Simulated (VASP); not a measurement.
# AlN in VASP: a series of runs

Runs on AlN. Level: PBE+D3(BJ). Tasks: single point.

All numbers are computed with VASP 6.6.1; they aren't measurements. Logs are shortened: lines on timing, memory, paths and dates and some standing lists are left out, and cuts for length are marked.

### Step 1. The cell of the first run

The cell holds a slab with vacuum, 4 atoms: a = 3.121 Å, b = 3.121 Å, c = 17.500 Å, α = 90.00°, β = 90.00°, γ = 120.00°.

### Step 2. Single point, PBE+D3(BJ)

INCAR

```
  ALGO = Normal
  DIPOL = 0.5 0.5 0.357
  EDIFF = 1E-6
  ENCUT = 520
  GGA = PE
  GGA_COMPAT = False
  IDIPOL = 3
  ISIF = 2
  ISMEAR = 0
  IVDW = 12
  LASPH = True
  LCHARG = False
  LDIPOL = True
  LREAL = False
  LWAVE = False
  NBANDS = 16
  NELM = 120
  NELMDL = -8
  PREC = Accurate
  SIGMA = 0.05
```

KPOINTS

```
k-points
0
Gamma
  9 9 1
```

POSCAR

```
AlN
1.0
    3.1210849907      0.0000000000      0.0000000000
   -1.5605424954      2.7029388893      0.0000000000
    0.0000000000      0.0000000000     17.5000000000
Al N
2 2
Direct
    0.3333333333      0.6666666667      0.2571428571
    0.6666666667      0.3333333333      0.4571428571
    0.6666666667      0.3333333333      0.2571428571
    0.3333333333      0.6666666667      0.4571428571
```

Potentials or basis: VASP PAW PBE potentials, release 64 (Al, N).

The run is started by

```console
$ cat potpaw_PBE.64/Al/POTCAR potpaw_PBE.64/N/POTCAR > POTCAR
$ mpirun -np 1 vasp_std > vasp.out
```

OUTCAR:

```text
EDIFF = 1E-6
   ENCUT = 520
   GGA = PE
   ISIF = 2
   ISMEAR = 0
   IVDW = 12
   LASPH = True
   LREAL = False
   NELM = 120
   NELMDL = -8
   PREC = Accurate
 IVDW          = 12

 ion  position               nearest neighbor table
   1  0.333  0.667  0.257-   3 1.80   3 1.80   3 1.80
   2  0.667  0.333  0.457-   4 1.80   4 1.80   4 1.80
   3  0.667  0.333  0.257-   1 1.80   1 1.80   1 1.80
   4  0.333  0.667  0.457-   2 1.80   2 1.80   2 1.80

  LATTYP: Found a hexagonal cell.
 ALAT       =     3.1210849907
 C/A-ratio  =     5.6070244970

  Lattice vectors:

 A1 = (   3.1210849907,   0.0000000000,   0.0000000000)
 A2 = (  -1.5605424954,   2.7029388893,   0.0000000000)
 A3 = (   0.0000000000,   0.0000000000,  17.5000000000)

Analysis of symmetry for initial positions (statically):
=====================================================================
 Subroutine PRICEL returns:
 Original cell was already a primitive cell.

 Routine SETGRP: Setting up the symmetry group for a
 hexagonal supercell.

 Subroutine GETGRP returns: Found 12 space group operations
 (whereof  6 operations were pure point group operations)
 out of a pool of 24 trial point group operations.

The static configuration has the point symmetry C_3v.
 The point group associated with its full space group is D_3d.

Analysis of symmetry for dynamics (positions and initial velocities):
=====================================================================
 Subroutine PRICEL returns:
 Original cell was already a primitive cell.

 Routine SETGRP: Setting up the symmetry group for a
 hexagonal supercell.

 Subroutine GETGRP returns: Found 12 space group operations
 (whereof  6 operations were pure point group operations)
 out of a pool of 24 trial point group operations.

The dynamic configuration has the point symmetry C_3v.
 The point group associated with its full space group is D_3d.

 Subroutine INISYM returns: Found 12 space group operations
 (whereof  6 operations are pure point group operations),
 and found     1 'primitive' translations

----------------------------------------------------------------------------------------

                                     Primitive cell

  volume of cell :     147.6318

  direct lattice vectors                    reciprocal lattice vectors
     3.121084991  0.000000000  0.000000000     0.320401400  0.184983834  0.000000000
    -1.560542495  2.702938889  0.000000000     0.000000000  0.369967669  0.000000000
     0.000000000  0.000000000 17.500000000     0.000000000  0.000000000  0.057142857

  length of vectors
     3.121084991  3.121084991 17.500000000     0.369967669  0.369967669  0.057142857

  position of ions in fractional coordinates (direct lattice)
     0.333333333  0.666666667  0.257142857
     0.666666667  0.333333333  0.457142857
     0.666666667  0.333333333  0.257142857
     0.333333333  0.666666667  0.457142857

  ion indices of the primitive-cell ions
   primitive index   ion index
                 1           1
                 2           2
                 3           3
                 4           4

----------------------------------------------------------------------------------------

 KPOINTS: k-points

Automatic generation of k-mesh.
 Grid dimensions read from file:
 generate k-points for:    9    9    1

 Generating k-lattice:

  Cartesian coordinates                     Fractional coordinates (reciprocal lattice)
     0.035600156  0.020553759  0.000000000     0.111111111  0.000000000  0.000000000
     0.000000000  0.041107519  0.000000000     0.000000000  0.111111111  0.000000000
     0.000000000  0.000000000  0.057142857     0.000000000  0.000000000  1.000000000

  Length of vectors
     0.041107519  0.041107519  0.057142857

  Shift w.r.t. Gamma in fractional coordinates (k-lattice)
     0.000000000  0.000000000  0.000000000

 Subroutine IBZKPT returns following result:
 ===========================================

 Found     12 irreducible k-points:

 Following reciprocal coordinates:
            Coordinates               Weight
  0.000000  0.000000  0.000000      1.000000
  0.111111 -0.000000  0.000000      6.000000
  0.222222  0.000000  0.000000      6.000000
  0.333333  0.000000  0.000000      6.000000
  0.444444  0.000000  0.000000      6.000000
  0.111111  0.111111  0.000000      6.000000
  0.222222  0.111111  0.000000     12.000000
  0.333333  0.111111  0.000000     12.000000
  0.444444  0.111111  0.000000      6.000000
  0.222222  0.222222  0.000000      6.000000
  0.333333  0.222222  0.000000     12.000000
  0.333333  0.333333  0.000000      2.000000
   k-points           NKPTS =     12   k-points in BZ     NKDIM =     12   number of bands    NBANDS=     16
   number of dos      NEDOS =    301   number of ions     NIONS =      4
   total plane-waves  NPLWV =  80640
   dimension x,y,z NGX =    24 NGY =   24 NGZ =  140
   dimension x,y,z NGXF=    48 NGYF=   48 NGZF=  280
   ions per type =               2   2
   NGX,Y,Z   is equivalent  to a cutoff of  12.78, 12.78, 13.30 a.u.
   NGXF,Y,Z  is equivalent  to a cutoff of  25.57, 25.57, 26.60 a.u.
 SYSTEM =  unknown system
   PREC   = accura    normal or accurate (medium, high low for compatibility)
   ISTART =      0    job   : 0-new  1-cont  2-samecut
   ICHARG =      2    charge: 1-file 2-atom 10-const
   ISPIN  =      1    spin polarized calculation?
   LNONCOLLINEAR =      F non collinear calculations
   LSORBIT =      F    spin-orbit coupling
   LASPH  =      T    aspherical Exc in radial PAW
   ENCUT  =  520.0 eV  38.22 Ry    6.18 a.u.   5.80  5.80 32.54*2*pi/ulx,y,z
   NELM   =    120;   NELMIN=  2; NELMDL= -8     # of ELM steps
   EDIFF  = 0.1E-05   stopping-criterion for ELM
   LREAL  =      F    real-space projection
   EDIFFG = 0.1E-04   stopping-criterion for IOM
   NSW    =      0    number of steps for IOM
   IBRION =     -1    ionic relax: 0-MD 1-quasi-New 2-CG
   NFREE  =      0    steps in history (QN), initial steepest desc. (CG)
   ISIF   =      2    stress and relaxation
   ISYM   =      2    0-nonsym 1-usesym 2-fastsym
   POTIM  = 0.5000    time-step for ionic-motion
   TEBEG  =    0.0;   TEEND  =   0.0 temperature during run
   PSTRESS=    0.0 pullay stress
   NELECT =      16.0000    total number of electrons
   NUPDOWN=      -1.0000    fix difference up-down
   EMIN   =  10.00;   EMAX   =-10.00  energy-range for DOS
   EFERMI =   0.00;   METHOD = LEGACY
   ISMEAR =     0;   SIGMA  =   0.05  broadening in eV -4-tet -1-fermi 0-gaus
   EFERMI_NEDOS =   21; number of points for ismear=-14 and -15
   IALGO  =     38    algorithm
   IMIX   =      4    mixing-type and parameters
     AMIX     =   0.40;   BMIX     =  1.00
     AMIX_MAG =   1.60;   BMIX_MAG =  1.00
  volume/ion in A,a.u.               =      36.91       249.07
  Fermi-wavevector in a.u.,A,eV,Ry     =   0.780527  1.474983  8.288984  0.609223
  Thomas-Fermi vector in A             =   1.883857
   LORBIT       =      0    0 simple, 1 ext, 2 COOP (PROOUT), +10 PAW based schemes
   GGA     = PE    functional components
   LHFCALC =     F    Hartree Fock is set to
   AEXX    =    0.0000 exact exchange contribution
   IVDW    =    12    specifies the selected vdW correction
   LEPSILON=     F    determine dielectric tensor
   LRPA    =     F    only Hartree local field effects (RPA)
 non-spin polarized calculation
 Gauss-broadening in eV      SIGMA  =   0.05
  energy-cutoff  :      520.00
  volume of cell :      147.63
 maximum number of plane-waves:      4006
 NGX is ok and might be reduce to    24
   NGX = 11   NGY = 11   NGZ = 65

 dipolmoment           0.000000      0.000000      0.000790 electrons x Angstroem

 number of electron      15.9999999 magnetization

 dipolmoment           0.000000      0.000000     -0.000003 electrons x Angstroem

 Free energy of the ion-electron system (eV)
  ---------------------------------------------------
  ext. energy  EPLUGINS =         0.00000000
  ---------------------------------------------------
  free energy    TOTEN  =       -27.85898770 eV

  energy without entropy =      -27.85898770  energy(sigma->0) =      -27.85898770

 E-fermi :  -1.8977     XC(G=0):  -4.2058

 val. band max:       -2.1453346054   @ k =   0.3333   0.2222   0.0000
 cond. band min:       0.5332732671   @ k =   0.0000   0.0000   0.0000
 fundamental gap:      2.6786078725
 Fermi energy:        -1.8977033781

 k-point     1 :       0.0000    0.0000    0.0000
  band No.  band energies     occupation
      1     -15.8914      2.00000
      2     -15.7369      2.00000
      3      -5.0539      2.00000
      4      -3.7481      2.00000
      5      -2.8336      2.00000
      6      -2.8336      2.00000
[... 8 lines left out ...]
     15       6.2552      0.00000
     16       8.1427      0.00000

 k-point     2 :       0.1111   -0.0000    0.0000
  band No.  band energies     occupation
      1     -15.7568      2.00000
      2     -15.6076      2.00000
      3      -4.8806      2.00000
      4      -3.6861      2.00000
      5      -3.4556      2.00000
      6      -3.3531      2.00000
[... 8 lines left out ...]
     15       6.3145      0.00000
     16       8.2023      0.00000

 k-point     3 :       0.2222    0.0000    0.0000
  band No.  band energies     occupation
      1     -15.3858      2.00000
      2     -15.2539      2.00000
      3      -4.8517      2.00000
      4      -4.7592      2.00000
      5      -4.2783      2.00000
      6      -3.1752      2.00000
[... 8 lines left out ...]
     15       6.5567      0.00000
     16       7.4219      0.00000
[... 134 lines left out ...]
 k-point    11 :       0.3333    0.2222    0.0000
  band No.  band energies     occupation
      1     -14.3476      2.00000
      2     -14.3092      2.00000
      3      -6.4437      2.00000
      4      -6.3590      2.00000
      5      -4.9261      2.00000
      6      -4.8308      2.00000
[... 8 lines left out ...]
     15       6.8715      0.00000
     16       7.9528      0.00000

 k-point    12 :       0.3333    0.3333    0.0000
  band No.  band energies     occupation
      1     -14.2284      2.00000
      2     -14.2284      2.00000
      3      -5.9482      2.00000
      4      -5.9481      2.00000
      5      -5.8155      2.00000
      6      -5.6304      2.00000
[... 8 lines left out ...]
     15       6.9032      0.00000
     16       8.8125      0.00000

------------------------ aborting loop because EDIFF is reached ----------------------------------------

 vacuum level on the upper side and lower side of the slab       (xc-potential included)        -0.143        -0.147

 Edisp (eV)   -0.53993

 E8    (eV) :    -0.2181

  FORCE on cell =-STRESS in cart. coord.  units (eV):
  Direction    XX          YY          ZZ          XY          YZ          ZX
  --------------------------------------------------------------------------------------
  -------------------------------------------------------------------------------------
  Total       0.18221     0.18221    -1.10198    -0.00000     0.00000     0.00000
  in kB       1.97746     1.97746   -11.95931    -0.00000     0.00000     0.00000
  external pressure =       -2.67 kB  Pullay stress =        0.00 kB

 VOLUME and BASIS-vectors are now :
 -----------------------------------------------------------------------------
  energy-cutoff  :      520.00
  volume of cell :      147.63
      direct lattice vectors                 reciprocal lattice vectors
     3.121084991  0.000000000  0.000000000     0.320401400  0.184983834  0.000000000
    -1.560542495  2.702938889  0.000000000     0.000000000  0.369967669  0.000000000
     0.000000000  0.000000000 17.500000000     0.000000000  0.000000000  0.057142857

 POSITION                                       TOTAL-FORCE (eV/Angst)
 -----------------------------------------------------------------------------------
     -0.00000      1.80196      4.50000         0.000000      0.000000      0.328564
      1.56054      0.90098      8.00000        -0.000000      0.000000     -0.328564
      1.56054      0.90098      4.50000         0.000000      0.000000     -0.022313
     -0.00000      1.80196      8.00000        -0.000000     -0.000000      0.022313
 -----------------------------------------------------------------------------------
    total drift:                               -0.000000      0.000000     -0.000051

  FREE ENERGIE OF THE ION-ELECTRON SYSTEM (eV)
  ---------------------------------------------------
  free  energy   TOTEN  =       -28.3989136196 eV

  energy  without entropy=      -28.3989136196  energy(sigma->0) =      -28.39891362

 vacuum level on the upper side and lower side of the slab         3.127         3.126
```

Wall time 42 s (1 thread of Intel Xeon 8481C, shared host); peak memory 0.27 GiB.

Results:

| Item | Value |
| --- | --- |
| Free energy | -28.3989 eV |
| Largest force | 0.329 eV/Å |
| Band gap on the k mesh | 2.68 eV (least direct gap 3.34 eV) |
| Dispersion energy per atom | -0.135 eV |

Forces on the atoms (eV/Å):
```
Al   0.000  0.000  0.329
Al   0.000  0.000 -0.329
N    0.000  0.000 -0.022
N    0.000  0.000  0.022
```

Levels at points of the mesh, in eV from the valence-band top:
```tsv
k point	band 4	band 5	band 6	band 7	band 8	band 9	band 10	band 11	band 12	band 13
(0.00, 0.00, 0.00)	-1.60	-0.69	-0.69	-0.66	-0.66	2.68	4.06	5.14	6.04	6.43
```

[end of part 1 of 2]
